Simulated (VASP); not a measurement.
# MoSe (Pm-3m) in VASP: further runs, part 2 of 2

VASP 6.6.1.

### Step 4. Relaxation of cell and atoms, r2SCAN+U, collinear spin

This run uses another cell than the first one, of 15.40 Å³/atom.

POSCAR

```
MoSe
1.0
    3.1348264954      0.0000000000      0.0000000000
    0.0000000000      3.1348264954      0.0000000000
    0.0000000000      0.0000000000      3.1348264954
Mo Se
1 1
Direct
    0.0000000000      0.0000000000      0.0000000000
    0.5000000000      0.5000000000      0.5000000000
```

INCAR.step1

```
ALGO = Normal
EDIFF = 1E-5
EDIFFG = -0.005
ENCUT = 550
GGA = PE
GGA_COMPAT = F
IBRION = 2
ISIF = 3
ISMEAR = 0
ISPIN = 2
LASPH = T
LCHARG = F
LDAU = T
LDAUJ = 0 0
LDAUL = 2 -1
LDAUTYPE = 2
LDAUU = 4.38 0
LMAXMIX = 4
LREAL = F
LWAVE = T
MAGMOM = 2.08 -0.31
NELM = 200
NELMIN = 4
NSW = 100
PREC = Accurate
SIGMA = 0.1
```

INCAR.step2

```
ALGO = Normal
EDIFF = 1E-7
EDIFFG = -0.05
ENCUT = 550
GGA_COMPAT = F
IBRION = 2
ISIF = 3
ISMEAR = 0
ISPIN = 2
ISTART = 1
LASPH = T
LCHARG = F
LDAU = T
LDAUJ = 0 0
LDAUL = 2 -1
LDAUPRINT = 1
LDAUTYPE = 2
LDAUU = 4.38 0
LMAXMIX = 4
LMIXTAU = T
LORBIT = 11
LREAL = F
LWAVE = F
MAGMOM = 2.08 -0.31
METAGGA = R2SCAN
NELM = 200
NELMIN = 4
NSW = 100
PREC = Accurate
SIGMA = 0.1
```

KPOINTS

```
k-points
0
Gamma
  6 6 6
```

Command:

```bash
cat potpaw_PBE.64/Mo_sv/POTCAR potpaw_PBE.64/Se/POTCAR > POTCAR
cp INCAR.step1 INCAR
mpirun -np 1 vasp_std > vasp.out
cp INCAR.step2 INCAR
mpirun -np 1 vasp_std > vasp.out
```

Run time: 22 min. Hardware: 1 thread of Oxide Virtual Turin-like, shared host; peak memory 0.14 GiB.

The run converged. Its results:

```
Free energy                                           : -35.6941 eV
Relaxed volume                                        : 17.54 Å³/atom
Relaxed cell                                          : a = 3.273 Å, b = 3.273 Å, c = 3.273 Å, α = 90.00°, β = 90.00°, γ = 90.00°
Space group after relaxing (to 0.1 Å)                 : Pm-3m (No. 221)
Energy gained by relaxing                             : 135.7 meV/atom
Ionic steps                                           : 3
Pressure after relaxing                               : 0.2 GPa
Net moment                                            : 2.09 μB per cell
Site moments                                          : Mo +2.18; Se -0.25 μB
Valence electrons inside the program's atomic spheres : Mo 12.15; Se 3.90
```

The path:
| step | energy change (eV) | largest force (eV/Å) | pressure (GPa) | volume (Å³) |
| --- | --- | --- | --- | --- |
| 1 | 0.0000 | 0.0000 | 23.06 | 30.81 |
| 2 | 0.0904 | 0.0000 | -12.59 | 41.78 |
| 3 | -0.2713 | 0.0000 | 0.24 | 35.07 |

Final structure:
```
Mo Se
1.0
     3.27329    0.00000    0.00000
     0.00000    3.27329    0.00000
     0.00000    0.00000    3.27329
Mo Se
1 1
Direct
  0.00000 0.00000 0.00000
  0.50000 0.50000 0.50000
```

Levels at points of the mesh, in eV from the Fermi level:
Spin up:
| k point | band 9 | band 10 | band 11 | band 12 | band 13 | band 14 |
| --- | --- | --- | --- | --- | --- | --- |
| (0.00, 0.00, 0.00) | -2.04 | -2.04 | -1.84 | -1.84 | -1.84 | 1.95 |
| (0.50, 0.00, 0.00) | -2.93 | -1.63 | 1.05 | 2.44 | 2.44 | 5.03 |
| (0.50, 0.50, 0.00) | -2.97 | -2.97 | -1.88 | -0.57 | 1.25 | 3.73 |
| (0.50, 0.50, 0.50) | 1.34 | 1.34 | 2.32 | 2.32 | 2.32 | 2.40 |
Spin down:
| k point | band 7 | band 8 | band 9 | band 10 | band 11 | band 12 |
| --- | --- | --- | --- | --- | --- | --- |
| (0.00, 0.00, 0.00) | -2.40 | -2.28 | -2.28 | -2.28 | 2.90 | 3.49 |
| (0.50, 0.00, 0.00) | -2.79 | -2.79 | -1.49 | 2.63 | 3.87 | 5.48 |
| (0.50, 0.50, 0.00) | -6.25 | -2.24 | -0.94 | 1.75 | 1.75 | 2.39 |
| (0.50, 0.50, 0.50) | -6.58 | -6.58 | 2.94 | 2.94 | 2.94 | 3.18 |

Eigenvalues of the final occupation matrices:
```tsv
site	spin	trace	eigenvalues
site 1 d	1	3.00	0.44 0.44 0.71 0.71 0.71
site 1 d	2	0.89	0.08 0.08 0.08 0.32 0.32
```

Caveat: the PAW data sets were made with another functional, which shifts forces and pressure a little.

### Step 5. Single point, r2SCAN+U, collinear spin

This run uses another cell than the first one, of 22.02 Å³/atom.

POSCAR

```
MoSe
1.0
    3.5312279558      0.0000000000      0.0000000000
    0.0000000000      3.5312279558      0.0000000000
    0.0000000000      0.0000000000      3.5312279558
Mo Se
1 1
Direct
    0.0000000000      0.0000000000      0.0000000000
    0.5000000000      0.5000000000      0.5000000000
```

INCAR.step1

```
PREC = Accurate
ENCUT = 550
ISMEAR = 0
SIGMA = 0.1
LREAL = F
LASPH = T
NELM = 200
ISPIN = 2
MAGMOM = 4.16 -0.49
LMAXMIX = 4
LDAU = T
LDAUTYPE = 2
LDAUL = 2 -1
LDAUU = 4.38 0
LDAUJ = 0 0
NBANDS = 21
GGA = PE
ALGO = Normal
EDIFF = 1E-5
LWAVE = T
LCHARG = F
GGA_COMPAT = F
```

INCAR.step2

```
PREC = Accurate
ENCUT = 550
EDIFF = 1E-6
ISMEAR = 0
SIGMA = 0.1
LREAL = F
LASPH = T
NELM = 200
ALGO = Normal
ISIF = 2
LWAVE = F
LCHARG = T
ISPIN = 2
MAGMOM = 4.16 -0.49
LORBIT = 11
LMAXMIX = 4
LDAU = T
LDAUTYPE = 2
LDAUL = 2 -1
LDAUU = 4.38 0
LDAUJ = 0 0
LDAUPRINT = 1
METAGGA = R2SCAN
LMIXTAU = T
LELF = T
LVHAR = T
NBANDS = 21
ISTART = 1
GGA_COMPAT = F
```

KPOINTS

```
Automatic mesh
0
Gamma
  12 12 12
```

Potentials or basis: VASP PAW PBE potentials, release 64 (Mo_sv, Se).

Command:

```bash
cat potpaw_PBE.64/Mo_sv/POTCAR potpaw_PBE.64/Se/POTCAR > POTCAR
cp INCAR.step1 INCAR
mpirun -np 1 vasp_std > vasp.out
cp INCAR.step2 INCAR
mpirun -np 1 vasp_std > vasp.out
```

OUTCAR:

```text
PREC = Accurate
   ENCUT = 550
   EDIFF = 1E-6
   ISMEAR = 0
   LREAL = F
   LASPH = T
   NELM = 200
   ISIF = 2
   ISPIN = 2
   LORBIT = 11
   METAGGA = R2SCAN
   ISTART = 1

 ion  position               nearest neighbor table
   1  0.000  0.000  0.000-   2 3.06   2 3.06   2 3.06   2 3.06   2 3.06   2 3.06   2 3.06   2 3.06

   2  0.500  0.500  0.500-   1 3.06   1 3.06   1 3.06   1 3.06   1 3.06   1 3.06   1 3.06   1 3.06

  LATTYP: Found a simple cubic cell.
 ALAT       =     3.5312279558

  Lattice vectors:

 A1 = (   3.5312279558,   0.0000000000,   0.0000000000)
 A2 = (   0.0000000000,   3.5312279558,   0.0000000000)
 A3 = (   0.0000000000,   0.0000000000,   3.5312279558)

Analysis of symmetry for initial positions (statically):
=====================================================================
 Subroutine PRICEL returns:
 Original cell was already a primitive cell.

 Routine SETGRP: Setting up the symmetry group for a
 simple cubic supercell.

 Subroutine GETGRP returns: Found 48 space group operations
 (whereof 48 operations were pure point group operations)
 out of a pool of 48 trial point group operations.

The static configuration has the point symmetry O_h .

Analysis of symmetry for dynamics (positions and initial velocities):
=====================================================================
 Subroutine PRICEL returns:
 Original cell was already a primitive cell.

 Routine SETGRP: Setting up the symmetry group for a
 simple cubic supercell.

 Subroutine GETGRP returns: Found 48 space group operations
 (whereof 48 operations were pure point group operations)
 out of a pool of 48 trial point group operations.

The dynamic configuration has the point symmetry O_h .

Analysis of structural, dynamic, and magnetic symmetry:
=====================================================================
 Subroutine PRICEL returns:
 Original cell was already a primitive cell.

 Routine SETGRP: Setting up the symmetry group for a
 simple cubic supercell.

 Subroutine GETGRP returns: Found 48 space group operations
 (whereof 48 operations were pure point group operations)
 out of a pool of 48 trial point group operations.

The overall configuration has the point symmetry O_h .

 Subroutine INISYM returns: Found 48 space group operations
 (whereof 48 operations are pure point group operations),
 and found     1 'primitive' translations

----------------------------------------------------------------------------------------

                                     Primitive cell

  volume of cell :      44.0329

  direct lattice vectors                    reciprocal lattice vectors
     3.531227956  0.000000000  0.000000000     0.283187609  0.000000000  0.000000000
[... 114 lines left out ...]
   J (eV)           for each species LDAUJ =   0.0  0.0
   METAGGA = R2SCAN    functional components
   LHFCALC =     F    Hartree Fock is set to
   AEXX    =    0.0000 exact exchange contribution
   IVDW    =     0    specifies the selected vdW correction
   LEPSILON=     F    determine dielectric tensor
   LRPA    =     F    only Hartree local field effects (RPA)
 spin polarized calculation
 Gauss-broadening in eV      SIGMA  =   0.10
  energy-cutoff  :      550.00
  volume of cell :       44.03
 maximum number of plane-waves:      1328
 NGX is ok and might be reduce to    28

atom =   1  type =  1  l = 2

 onsite density matrix

spin component  1

  0.7289 -0.0000  0.0000  0.0000  0.0000
 -0.0000  0.7289  0.0000 -0.0000  0.0000
  0.0000  0.0000  0.8413  0.0000 -0.0000
  0.0000 -0.0000  0.0000  0.7289 -0.0000
  0.0000  0.0000 -0.0000 -0.0000  0.8413

spin component  2

  0.0381  0.0000  0.0000 -0.0000 -0.0000
  0.0000  0.0381 -0.0000  0.0000 -0.0000
  0.0000 -0.0000  0.0074 -0.0000 -0.0000
 -0.0000  0.0000 -0.0000  0.0381  0.0000
 -0.0000 -0.0000 -0.0000  0.0000  0.0074

 occupancies and eigenvectors

  o =  0.0074  v =  0.0000  0.0000  0.0000  0.0000  0.0000  0.0000 -0.0000 -1.0000 -0.0000 -0.0076      0.0000  0.0000  0.0000  0.0000  0.0000  0.0000  0.0000  0.0000  0.0000  0.0000
  o =  0.0074  v =  0.0000  0.0000  0.0000  0.0000  0.0000 -0.0000 -0.0000  0.0076 -0.0000 -1.0000      0.0000  0.0000  0.0000  0.0000  0.0000  0.0000  0.0000  0.0000  0.0000  0.0000
  o =  0.0381  v =  0.0000  0.0000  0.0000  0.0000  0.0000 -0.0115 -0.0046  0.0000 -0.9999 -0.0000      0.0000  0.0000  0.0000  0.0000  0.0000  0.0000  0.0000  0.0000  0.0000  0.0000
  o =  0.0381  v =  0.0000  0.0000  0.0000  0.0000  0.0000 -0.0360  0.9993 -0.0000 -0.0042 -0.0000      0.0000  0.0000  0.0000  0.0000  0.0000  0.0000  0.0000  0.0000  0.0000  0.0000
  o =  0.0381  v =  0.0000  0.0000  0.0000  0.0000  0.0000  0.9993  0.0359  0.0000 -0.0117 -0.0000      0.0000  0.0000  0.0000  0.0000  0.0000  0.0000  0.0000  0.0000  0.0000  0.0000
  o =  0.7289  v =  0.0000  0.9335 -0.0000 -0.3587 -0.0000  0.0000  0.0000  0.0000  0.0000  0.0000      0.0000  0.0000  0.0000  0.0000  0.0000  0.0000  0.0000  0.0000  0.0000  0.0000
  o =  0.7289  v =  1.0000  0.0000  0.0000  0.0000  0.0000  0.0000  0.0000  0.0000  0.0000  0.0000      0.0000  0.0000  0.0000  0.0000  0.0000  0.0000  0.0000  0.0000  0.0000  0.0000
  o =  0.7289  v =  0.0000 -0.3587  0.0000 -0.9335  0.0000  0.0000  0.0000  0.0000  0.0000  0.0000      0.0000  0.0000  0.0000  0.0000  0.0000  0.0000  0.0000  0.0000  0.0000  0.0000
  o =  0.8413  v =  0.0000 -0.0000 -0.0103 -0.0000 -0.9999  0.0000  0.0000  0.0000  0.0000  0.0000      0.0000  0.0000  0.0000  0.0000  0.0000  0.0000  0.0000  0.0000  0.0000  0.0000
  o =  0.8413  v =  0.0000 -0.0000 -0.9999  0.0000  0.0103  0.0000  0.0000  0.0000  0.0000  0.0000      0.0000  0.0000  0.0000  0.0000  0.0000  0.0000  0.0000  0.0000  0.0000  0.0000

 number of electron      20.0000003 magnetization       4.0000193

 Free energy of the ion-electron system (eV)
  ---------------------------------------------------
  ext. energy  EPLUGINS =         0.00000000
  ---------------------------------------------------
  free energy    TOTEN  =       -36.49841389 eV

  energy without entropy =      -36.49631867  energy(sigma->0) =      -36.49736628

 E-fermi :   6.9067     XC(G=0): -11.1477

 val. band max:        6.9003572098   @ k =   0.4167   0.4167   0.3333
 cond. band min:       6.9404339266   @ k =   0.1667   0.1667   0.0000
 fundamental gap:      0.0400767168
 Fermi energy:         6.9066696917

 spin component 1

 k-point     1 :       0.0000    0.0000    0.0000
  band No.  band energies     occupation
      1     -56.9589      1.00000
      2     -30.5288      1.00000
      3     -30.5288      1.00000
      4     -30.5288      1.00000
      5      -7.8567      1.00000
      6       2.3898      1.00000
[... 1145 lines left out ...]
     20      21.3881      0.00000
     21      23.5517      0.00000

 [... further k-points ...]

------------------------ aborting loop because EDIFF is reached ----------------------------------------

  FORCE on cell =-STRESS in cart. coord.  units (eV):
  Direction    XX          YY          ZZ          XY          YZ          ZX
  --------------------------------------------------------------------------------------
  -------------------------------------------------------------------------------------
  Total       -0.6717691     -0.6717691     -0.6717691      0.0000000     -0.0000000     -0.0000000
  in kB      -24.4429354    -24.4429354    -24.4429354      0.0000000     -0.0000000     -0.0000000
  external PRESSURE =     -24.4429354 kB  Pullay stress =       0.0000000 kB

 VOLUME and BASIS-vectors are now :
 -----------------------------------------------------------------------------
  energy-cutoff  :      550.00
  volume of cell :       44.03
      direct lattice vectors                 reciprocal lattice vectors
     3.531227956  0.000000000  0.000000000     0.283187609  0.000000000  0.000000000
     0.000000000  3.531227956  0.000000000     0.000000000  0.283187609  0.000000000
     0.000000000  0.000000000  3.531227956     0.000000000  0.000000000  0.283187609

 POSITION                                       TOTAL-FORCE (eV/Angst)
 -----------------------------------------------------------------------------------
      0.00000      0.00000      0.00000         0.000000      0.000000      0.000000
      1.76561      1.76561      1.76561         0.000000      0.000000      0.000000
 -----------------------------------------------------------------------------------
    total drift:                               -0.000000      0.000000     -0.000000

  FREE ENERGIE OF THE ION-ELECTRON SYSTEM (eV)
  ---------------------------------------------------
  free  energy   TOTEN  =       -36.4984138869 eV

  energy  without entropy=      -36.4963186671  energy(sigma->0) =      -36.49736628

 total charge

# of ion       s       p       d       tot
------------------------------------------
    1        2.146   6.037   3.964  12.147
    2        1.483   2.324   0.031   3.838
--------------------------------------------------
tot          3.629   8.361   3.996  15.985

 magnetization (x)

# of ion       s       p       d       tot
------------------------------------------
    1        0.065   0.039   3.712   3.816
    2        0.029  -0.330   0.020  -0.281
--------------------------------------------------
tot          0.094  -0.291   3.732   3.535
```

Run time: 7.5 min. Hardware: 1 thread of Oxide Virtual Turin-like, shared host; peak memory 0.24 GiB.

What came out:

```
Free energy                                           : -36.4984 eV
Pressure                                              : -2.4 GPa
Band gap on the k mesh                                : zero (filled and empty bands overlap)
Net moment                                            : 4.00 μB per cell
Site moments                                          : Mo +3.82; Se -0.28 μB
Valence electrons inside the program's atomic spheres : Mo 12.15; Se 3.84
```

Levels at points of the mesh, in eV from the Fermi level:
Spin up:
```
           k point  band 10  band 11  band 12  band 13  band 14  band 15
(0.00, 0.00, 0.00)    -1.78    -1.75    -1.75    -1.75     0.15     8.06
(0.50, 0.00, 0.00)    -1.65    -1.57     1.42     1.42     3.76     6.33
(0.50, 0.50, 0.00)    -2.52    -2.13    -1.68    -0.60     1.78     8.21
(0.50, 0.50, 0.50)    -1.63     1.29     1.29     1.29     2.33     2.33
```
Spin down:
| k point | band 5 | band 6 | band 7 | band 8 | band 9 | band 10 | band 11 | band 12 |
| --- | --- | --- | --- | --- | --- | --- | --- | --- |
| (0.00, 0.00, 0.00) | -15.09 | -2.02 | -2.02 | -2.02 | 1.21 | 1.21 | 2.36 | 4.60 |
| (0.50, 0.00, 0.00) | -14.27 | -6.36 | -2.09 | -2.09 | 2.41 | 4.95 | 5.09 | 5.42 |
| (0.50, 0.50, 0.00) | -13.79 | -5.01 | -5.01 | -1.04 | 0.56 | 3.14 | 3.18 | 3.18 |
| (0.50, 0.50, 0.50) | -13.11 | -5.00 | -5.00 | -5.00 | 3.72 | 3.72 | 3.72 | 6.19 |

Eigenvalues of the final occupation matrices:
| site | spin | trace | eigenvalues |
| --- | --- | --- | --- |
| site 1 d | 1 | 3.87 | 0.73 0.73 0.73 0.84 0.84 |
| site 1 d | 2 | 0.13 | 0.01 0.01 0.04 0.04 0.04 |

Caveat: the PAW data sets were made with another functional, which shifts forces and pressure a little.

### Step 6. Single point, r2SCAN+U, collinear spin

This run uses another cell than the first one, of 22.02 Å³/atom.

POSCAR is that of step 5.

INCAR.step1

```
SYSTEM = MoSe
PREC = Accurate
ENCUT = 550
ISMEAR = -1
SIGMA = 0.05
LREAL = .False.
LASPH = .True.
NELM = 200
ISPIN = 2
MAGMOM = 2 0
LMAXMIX = 4
LDAU = .True.
LDAUTYPE = 2
LDAUL = 2 -1
LDAUU = 4.38 0
LDAUJ = 0 0
NBANDS = 21
GGA = PE
ALGO = Normal
EDIFF = 1E-5
LWAVE = .True.
LCHARG = .False.
GGA_COMPAT = .False.
```

INCAR.step2

```
SYSTEM = MoSe
PREC = Accurate
ENCUT = 550
EDIFF = 1E-6
ISMEAR = -1
SIGMA = 0.05
LREAL = .False.
LASPH = .True.
NELM = 200
ALGO = Normal
ISIF = 2
LWAVE = .False.
LCHARG = .True.
ISPIN = 2
MAGMOM = 2 0
LORBIT = 11
LMAXMIX = 4
LDAU = .True.
LDAUTYPE = 2
LDAUL = 2 -1
LDAUU = 4.38 0
LDAUJ = 0 0
LDAUPRINT = 1
METAGGA = R2SCAN
LMIXTAU = .True.
LELF = .True.
LVHAR = .True.
NBANDS = 21
ISTART = 1
GGA_COMPAT = .False.
```

KPOINTS

```
Automatic mesh
0
Gamma
  12 12 12
  0 0 0
```

Potentials or basis: VASP PAW PBE potentials, release 64 (Mo_sv, Se).

Command:

```bash
cat potpaw_PBE.64/Mo_sv/POTCAR potpaw_PBE.64/Se/POTCAR > POTCAR
cp INCAR.step1 INCAR
mpirun -np 1 vasp_std > vasp.out
cp INCAR.step2 INCAR
mpirun -np 1 vasp_std > vasp.out
```

It took 29 min on 1 thread of Oxide Virtual Turin-like, shared host; peak memory 0.24 GiB.

Results (log left out):

```yaml
Free_energy: -36.4991 eV
Pressure: -2.4 GPa
Band_gap_on_the_k_mesh: zero (filled and empty bands overlap)
Net_moment: 4.00 μB per cell
Site_moments: Mo +3.82; Se -0.28 μB
Valence_electrons_inside_the_program's_atomic_spheres: Mo 12.15; Se 3.84
```

Levels at points of the mesh, in eV from the Fermi level:
Spin up:
```tsv
k point	band 9	band 10	band 11	band 12	band 13	band 14	band 15	band 16
(0.00, 0.00, 0.00)	-1.78	-1.78	-1.74	-1.74	-1.74	0.15	8.06	8.06
(0.50, 0.00, 0.00)	-3.83	-1.65	-1.56	1.42	1.42	3.76	6.33	6.40
(0.50, 0.50, 0.00)	-2.52	-2.52	-2.12	-1.68	-0.60	1.78	8.21	8.21
(0.50, 0.50, 0.50)	-1.63	-1.63	1.29	1.29	1.29	2.33	2.33	2.33
```
Spin down:
| k point | band 6 | band 7 | band 8 | band 9 | band 10 | band 11 |
| --- | --- | --- | --- | --- | --- | --- |
| (0.00, 0.00, 0.00) | -2.02 | -2.02 | -2.02 | 1.21 | 1.21 | 2.36 |
| (0.50, 0.00, 0.00) | -6.35 | -2.08 | -2.08 | 2.41 | 4.95 | 5.09 |
| (0.50, 0.50, 0.00) | -5.01 | -5.01 | -1.03 | 0.57 | 3.15 | 3.18 |
| (0.50, 0.50, 0.50) | -5.00 | -5.00 | -5.00 | 3.72 | 3.72 | 3.72 |

Eigenvalues of the final occupation matrices:
| site | spin | trace | eigenvalues |
| --- | --- | --- | --- |
| site 1 d | 1 | 3.87 | 0.73 0.73 0.73 0.84 0.84 |
| site 1 d | 2 | 0.13 | 0.01 0.01 0.04 0.04 0.04 |

Caveat: the PAW data sets were made with another functional, which shifts forces and pressure a little.

### Step 7. Overview

```csv
task,cell,k mesh,cutoff (eV),smearing,gap on the mesh (eV),pressure (GPa),moment (μB)
single point,"a = 3.434 Å, 2 atoms",12 × 12 × 12,520,gaussian 0.1 eV,none,4.5,4.00
single point,"a = 3.484 Å, 2 atoms",12 × 12 × 12,520,gaussian 0.1 eV,none,0.6,4.00
relaxation of cell and atoms,"relaxed from a = 3.135 Å, 2 atoms",6 × 6 × 6,550,gaussian 0.1 eV,none,0.2,2.09
single point,"a = 3.531 Å, 2 atoms",12 × 12 × 12,550,gaussian 0.1 eV,none,-2.4,4.00
single point,"a = 3.531 Å, 2 atoms",12 × 12 × 12,550,fermi-dirac 0.05 eV,none,-2.4,4.00
```

Alike in all rows: level r2SCAN+U; potentials or basis VASP PAW PBE potentials, release 64 (Mo_sv, Se); spin collinear; Mo d U = 4.38 eV.

Caveats: the PAW data sets were made with another functional, which shifts forces and pressure a little; the cell stands under pressure (at least some runs).

Absolute energies hang on the potentials; compare differences alone.

The gap in the log of VASP goes by the Fermi energy; the results here count the filled bands.